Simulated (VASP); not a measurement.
Wanted: the native input for a VASP 6.6.1 run.

* Task: single point
* Functional: PBEsol
* Potentials or basis: VASP PAW PBE potentials, release 64 (Na_pv, H, F)
* Cutoff: 520 eV
* k mesh: 9 × 9 × 9
* Occupations: gaussian, width 0.02 eV
* Spin: no spin polarisation
* Dipole correction: no
* Further INCAR settings: ALGO = Normal; EDIFF = 1e-07; NBANDS = 19

The structure of NaHF2 lies in POSCAR:

```
NaHF2
1.0
    1.7370000000      1.0028574176      4.5833333333
   -1.7370000000      1.0028574176      4.5833333333
    0.0000000000     -2.0057148352      4.5833333333
Na H F
1 1 2
Direct
    0.0000000000      0.0000000000      0.0000000000
    0.5293730222      0.4291427401      0.5484900559
    0.4176000000      0.4176000000      0.4176000000
    0.5824000000      0.5824000000      0.5824000000
```

This cell differs from its parent crystal: one atom moved.

The input as run:

INCAR

```
PREC = Accurate
ENCUT = 520
EDIFF = 1E-7
ISMEAR = 0
SIGMA = 0.02
LREAL = False
LASPH = True
NELM = 100
ALGO = Normal
ISIF = 2
LWAVE = False
LCHARG = False
GGA = PS
NBANDS = 19
```

KPOINTS

```
regular mesh
0
Gamma
  9 9 9
```

Potentials or basis: VASP PAW PBE potentials, release 64 (Na_pv, H, F).

Command:

```bash
$ cat potpaw_PBE.64/Na_pv/POTCAR potpaw_PBE.64/H/POTCAR potpaw_PBE.64/F/POTCAR > POTCAR
$ mpirun -np 1 vasp_std > vasp.out
```

It gave:

| Property | Result |
| --- | --- |
| Pressure | -0.4 GPa |
| Largest force | 1.135 eV/Å |
| Band gap on the k mesh | 6.65 eV, direct |

Caveat: the cell differs from its parent crystal (one atom moved); the PAW data sets were made with another functional, which shifts forces and pressure a little.

Run time: 15 min on 1 thread of Oxide Virtual Turin-like Processor, on a shared host, peak memory 0.41 GiB.
